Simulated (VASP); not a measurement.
# ZrOF2 (R-3m) in VASP: single point with PBE

Aim: the single point of ZrOF2 with PBE.

Program: VASP 6.6.1. These are calculated values, not measurements. Logs are shortened: lines on timing, memory, paths and dates and some standing lists are left out, and cuts for length are marked.

### 1 The cell of the first run

It takes space group R-3m (No. 166, trigonal). The conventional cell has a = 3.022 Å, b = 3.022 Å, c = 15.087 Å, α = 90.00°, β = 90.00°, γ = 120.00°. Within 2.7 Å of Zr (site symmetry -3m) lie 6 F at 2.06 Å. O (site symmetry -3m) has 6 F at 2.25 Å and 6 O at 3.02 Å and 6 Zr at 3.06 Å within 3.1 Å. Within 2.7 Å of F (site symmetry 3m) lie 3 Zr at 2.06 Å and 3 O at 2.25 Å.

The cell was generated, and may not be a known phase.

### 2 Single point, PBE

INCAR

```
ALGO = Normal
EDIFF = 1E-6
ENCUT = 600
GGA = PE
GGA_COMPAT = F
ISIF = 2
ISMEAR = 0
LASPH = T
LCHARG = F
LREAL = F
LWAVE = F
NBANDS = 24
NELM = 120
PREC = Accurate
SIGMA = 0.1
```

KPOINTS

```
k-points
0
Gamma
  6 6 6
```

POSCAR

```
ZrOF2
1.0
    1.5111674800      0.8724729500      5.0288549600
   -1.5111674800      0.8724729500      5.0288549600
    0.0000000000     -1.7449459100      5.0288549600
Zr O F
1 1 2
Direct
    0.5000000000      0.5000000000      0.5000000000
    0.0000000000      0.0000000000      0.0000000000
    0.2397000000      0.2397000000      0.2397000000
    0.7603000000      0.7603000000      0.7603000000
```

Potentials or basis: VASP PAW PBE potentials, release 64 (Zr_sv, O, F).

On the command line:

```
$ cat potpaw_PBE.64/Zr_sv/POTCAR potpaw_PBE.64/O/POTCAR potpaw_PBE.64/F/POTCAR > POTCAR
$ mpirun -np 1 vasp_std > vasp.out
```

OUTCAR:

```text
EDIFF = 1E-6
   ENCUT = 600
   GGA = PE
   ISIF = 2
   ISMEAR = 0
   LASPH = T
   LREAL = F
   NELM = 120
   PREC = Accurate

 ion  position               nearest neighbor table
   1  0.500  0.500  0.500-   3 2.06   3 2.06   4 2.06   4 2.06   3 2.06   4 2.06
   2  0.000  0.000  0.000-
   3  0.240  0.240  0.240-   1 2.06   1 2.06   1 2.06
   4  0.760  0.760  0.760-   1 2.06   1 2.06   1 2.06

  LATTYP: Found a trigonal (rhomboedric) cell.
 ALAT       =     5.3229896120
 COS(alpha) =     0.8388078241

  Lattice vectors:

 A1 = (   1.5111674800,   0.8724729500,   5.0288549600)
 A2 = (  -1.5111674800,   0.8724729500,   5.0288549600)
 A3 = (   0.0000000000,  -1.7449459100,   5.0288549600)

Analysis of symmetry for initial positions (statically):
=====================================================================
 Subroutine PRICEL returns:
 Original cell was already a primitive cell.

 Routine SETGRP: Setting up the symmetry group for a
 trigonal (rhombohedral) supercell.

 Subroutine GETGRP returns: Found 12 space group operations
 (whereof 12 operations were pure point group operations)
 out of a pool of 12 trial point group operations.

The static configuration has the point symmetry D_3d.

Analysis of symmetry for dynamics (positions and initial velocities):
=====================================================================
 Subroutine PRICEL returns:
 Original cell was already a primitive cell.

 Routine SETGRP: Setting up the symmetry group for a
 trigonal (rhombohedral) supercell.

 Subroutine GETGRP returns: Found 12 space group operations
 (whereof 12 operations were pure point group operations)
 out of a pool of 12 trial point group operations.

The dynamic configuration has the point symmetry D_3d.

 Subroutine INISYM returns: Found 12 space group operations
 (whereof 12 operations are pure point group operations),
 and found     1 'primitive' translations

----------------------------------------------------------------------------------------

                                     Primitive cell

  volume of cell :      39.7818

  direct lattice vectors                    reciprocal lattice vectors
[... 87 lines left out ...]
   LSORBIT =      F    spin-orbit coupling
   LASPH  =      T    aspherical Exc in radial PAW
   ENCUT  =  600.0 eV  44.10 Ry    6.64 a.u.  10.63 10.63 10.63*2*pi/ulx,y,z
   NELM   =    120;   NELMIN=  2; NELMDL= -5     # of ELM steps
   EDIFF  = 0.1E-05   stopping-criterion for ELM
   LREAL  =      F    real-space projection
   EDIFFG = 0.1E-04   stopping-criterion for IOM
   NSW    =      0    number of steps for IOM
   IBRION =     -1    ionic relax: 0-MD 1-quasi-New 2-CG
   NFREE  =      0    steps in history (QN), initial steepest desc. (CG)
   ISIF   =      2    stress and relaxation
   ISYM   =      2    0-nonsym 1-usesym 2-fastsym
   POTIM  = 0.5000    time-step for ionic-motion
   TEBEG  =    0.0;   TEEND  =   0.0 temperature during run
   PSTRESS=    0.0 pullay stress
   NELECT =      32.0000    total number of electrons
   NUPDOWN=      -1.0000    fix difference up-down
   EMIN   =  10.00;   EMAX   =-10.00  energy-range for DOS
   EFERMI =   0.00;   METHOD = LEGACY
   ISMEAR =     0;   SIGMA  =   0.10  broadening in eV -4-tet -1-fermi 0-gaus
   EFERMI_NEDOS =   21; number of points for ismear=-14 and -15
   IALGO  =     38    algorithm
   IMIX   =      4    mixing-type and parameters
     AMIX     =   0.40;   BMIX     =  1.00
     AMIX_MAG =   1.60;   BMIX_MAG =  1.00
  volume/ion in A,a.u.               =       9.95        67.12
  Fermi-wavevector in a.u.,A,eV,Ry     =   1.522521  2.877147 31.539243  2.318069
  Thomas-Fermi vector in A             =   2.631089
   LORBIT       =      0    0 simple, 1 ext, 2 COOP (PROOUT), +10 PAW based schemes
   GGA     = PE    functional components
   LHFCALC =     F    Hartree Fock is set to
   AEXX    =    0.0000 exact exchange contribution
   IVDW    =     0    specifies the selected vdW correction
   LEPSILON=     F    determine dielectric tensor
   LRPA    =     F    only Hartree local field effects (RPA)
 non-spin polarized calculation
 Gauss-broadening in eV      SIGMA  =   0.10
  energy-cutoff  :      600.00
  volume of cell :       39.78
 maximum number of plane-waves:      1344
 NGX is ok and might be reduce to    48
   NGX = 21   NGY = 21   NGZ = 21

 number of electron      31.9999995 magnetization

 Free energy of the ion-electron system (eV)
  ---------------------------------------------------
  ext. energy  EPLUGINS =         0.00000000
  ---------------------------------------------------
  free energy    TOTEN  =       -20.66478315 eV

  energy without entropy =      -20.63544966  energy(sigma->0) =      -20.65011640

 E-fermi :   7.9669     XC(G=0): -11.9196

 val. band max:        7.9586643750   @ k =  -0.3333  -0.3333   0.1667
 cond. band min:       7.9791448914   @ k =   0.5000   0.5000  -0.0000
 fundamental gap:      0.0204805164
 Fermi energy:         7.9669467382

 k-point     1 :       0.0000    0.0000    0.0000
  band No.  band energies     occupation
      1     -42.6982      2.00000
      2     -22.1483      2.00000
      3     -20.1988      2.00000
      4     -20.1988      2.00000
      5     -18.9624      2.00000
      6     -16.6613      2.00000
[... 637 lines left out ...]
     23      20.5926      0.00000
     24      20.8872      0.00000

 [... further k-points ...]

------------------------ aborting loop because EDIFF is reached ----------------------------------------

  FORCE on cell =-STRESS in cart. coord.  units (eV):
  Direction    XX          YY          ZZ          XY          YZ          ZX
  --------------------------------------------------------------------------------------
  -------------------------------------------------------------------------------------
  Total       17.2723798     17.2723799      3.5734890      0.0000000     -0.0000000      0.0000000
  in kB      695.6292397    695.6292428    143.9189889      0.0000000     -0.0000001      0.0000000
  external PRESSURE =     511.7258238 kB  Pullay stress =       0.0000000 kB

 VOLUME and BASIS-vectors are now :
 -----------------------------------------------------------------------------
  energy-cutoff  :      600.00
  volume of cell :       39.78
      direct lattice vectors                 reciprocal lattice vectors
     1.511167480  0.872472950  5.028854960     0.330870011  0.191027889  0.066284142
    -1.511167480  0.872472950  5.028854960    -0.330870011  0.191027889  0.066284142
     0.000000000 -1.744945910  5.028854960     0.000000000 -0.382055778  0.066284141

 POSITION                                       TOTAL-FORCE (eV/Angst)
 -----------------------------------------------------------------------------------
      0.00000     -0.00000      7.54328        -0.000000      0.000000      0.000000
      0.00000      0.00000      0.00000         0.000000      0.000000     -0.000000
      0.00000     -0.00000      3.61625        -0.000000      0.000000     -0.535560
      0.00000     -0.00000     11.47032        -0.000000     -0.000000      0.535560
 -----------------------------------------------------------------------------------
    total drift:                                0.000000      0.000000      0.000000

  FREE ENERGIE OF THE ION-ELECTRON SYSTEM (eV)
  ---------------------------------------------------
  free  energy   TOTEN  =       -20.6647831497 eV

  energy  without entropy=      -20.6354496562  energy(sigma->0) =      -20.65011640
```

OSZICAR:

```text
N       E                     dE             d eps       ncg     rms          rms(c)
DAV:   1     0.269703198404E+03    0.26970E+03   -0.20034E+04  1536   0.153E+03
DAV:   2    -0.129398469532E+02   -0.28264E+03   -0.26579E+03  1904   0.393E+02
DAV:   3    -0.276429016919E+02   -0.14703E+02   -0.14589E+02  2712   0.811E+01
DAV:   4    -0.278279386121E+02   -0.18504E+00   -0.18501E+00  1640   0.730E+00
DAV:   5    -0.278312679898E+02   -0.33294E-02   -0.33293E-02  2120   0.684E-01    0.268E+01
DAV:   6    -0.317980484673E+02   -0.39668E+01   -0.21603E+01  1760   0.409E+01    0.318E+01
DAV:   7    -0.227882780171E+02    0.90098E+01   -0.17258E+01  2016   0.260E+01    0.154E+01
DAV:   8    -0.207686230250E+02    0.20197E+01   -0.13482E+00  1824   0.993E+00    0.623E+00
DAV:   9    -0.207861689026E+02   -0.17546E-01   -0.24982E-01  2040   0.589E+00    0.441E+00
DAV:  10    -0.207769106173E+02    0.92583E-02   -0.47940E-01  1816   0.388E+00    0.354E+00
DAV:  11    -0.206640246103E+02    0.11289E+00   -0.58753E-02  1808   0.181E+00    0.295E-01
DAV:  12    -0.206726253237E+02   -0.86007E-02   -0.62273E-03  1760   0.632E-01    0.957E-01
DAV:  13    -0.206650347802E+02    0.75905E-02   -0.42220E-03  1856   0.495E-01    0.192E-01
DAV:  14    -0.206648423682E+02    0.19241E-03   -0.28905E-04  1680   0.117E-01    0.911E-02
DAV:  15    -0.206647886369E+02    0.53731E-04   -0.20459E-05  1888   0.326E-02    0.291E-02
DAV:  16    -0.206647829276E+02    0.57093E-05   -0.47683E-06  1936   0.195E-02    0.285E-03
DAV:  17    -0.206647831497E+02   -0.22212E-06   -0.34017E-07   856   0.466E-03
   1 F= -.20664783E+02 E0= -.20650116E+02  d E =-.293335E-01
```

stdout:

```text
POSCAR found type information on POSCAR ZrO F
 POSCAR found :  3 types and       4 ions
 scaLAPACK will be used
 LDA part: xc-table for (Slater+PW92), standard interpolation
 POSCAR, INCAR and KPOINTS ok, starting setup
 FFT: planning ... GRIDC
 FFT: planning ... GRID_SOFT
 FFT: planning ... GRID
 WAVECAR not read
 entering main loop
```

Run time: 3 min. Hardware: 1 thread of Intel Xeon (Emerald Rapids), shared host; peak memory 0.33 GiB.

Results:

| Item | Value |
| --- | --- |
| Free energy | -20.6648 eV |
| Pressure | 51.2 GPa |
| Largest force | 0.536 eV/Å |
| Band gap on the k mesh | zero (bands 16 and 17 overlap by 0.29 eV) |

Forces on the atoms (eV/Å):
```
Zr   0.000  0.000  0.000
O    0.000  0.000  0.000
F    0.000  0.000 -0.536
F    0.000  0.000  0.536
```

Levels at points of the mesh, in eV from the Fermi level:
```csv
k point,band 12,band 13,band 14,band 15,band 16,band 17,band 18,band 19,band 20,band 21
"(0.00, 0.00, 0.00)",-7.34,-7.34,-0.90,0.22,0.22,0.75,0.75,1.22,4.04,4.73
"(0.50, 0.00, 0.00)",-7.35,-7.09,-1.30,-0.90,-0.24,-0.07,3.18,3.64,4.96,5.82
"(0.50, 0.50, 0.00)",-7.64,-7.53,-1.05,-1.04,-0.44,0.01,2.78,3.59,4.65,5.78
"(0.50, 0.50, 0.50)",-7.32,-6.93,-1.68,-0.04,-0.04,0.89,0.89,1.15,4.96,4.96
```

Caveat: the k points lie up to 0.41 Å⁻¹ apart.

The gap in the log of VASP goes by the Fermi energy; the results here count the filled bands.